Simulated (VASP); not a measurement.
Here is a VASP 6.6.1 calculation.

Contents of INCAR:

```
SYSTEM = YHg2
PREC = Accurate ; ENCUT = 520
EDIFF = 1E-7 ; ISMEAR = -1
SIGMA = 0.15 ; LREAL = .False.
LASPH = .True. ; NELM = 80
ALGO = Fast ; ISIF = 2
LWAVE = .False. ; LCHARG = .False.
NBANDS = 24
```

File KPOINTS:

```
regular mesh
0
Gamma
  12 12 12
  0 0 0
```

File POSCAR:

```
YHg2
1.0
    4.7902528120      0.0000000000      0.0000000000
   -2.3951264060      4.1484806257      0.0000000000
    0.0000000000      0.0000000000      3.3574943645
Y Hg
1 2
Direct
    0.0000000000      0.0000000000      0.0000000000
    0.3333333333      0.6666666667      0.5000000000
    0.6666666667      0.3333333333      0.5000000000
```

Potentials or basis: VASP PAW LDA potentials, release 64 (Y_sv, Hg).

Run with:

```sh
$ cat potpaw_LDA.64/Y_sv/POTCAR potpaw_LDA.64/Hg/POTCAR > POTCAR
$ mpirun -np 1 vasp_std > vasp.out
```

Q: Predict the pressure.

A: 0.8 GPa.

Q: Predict the band gap on the k mesh.

A: Zero (an odd number of electrons rules out a gap without spin polarisation).

Stress tensor (GPa, compression positive):
```
0.99 0.00 0.00
0.00 0.99 0.00
0.00 0.00 0.31
```

Caveat: spin-orbit coupling is left out, which moves the levels of the heavy elements.

Cost: the LDA single point behind this (3 atoms in its input) took 1.9 min (wall time) on one MPI rank of Intel Xeon 6975P-C (Granite Rapids). The host was shared with other jobs.
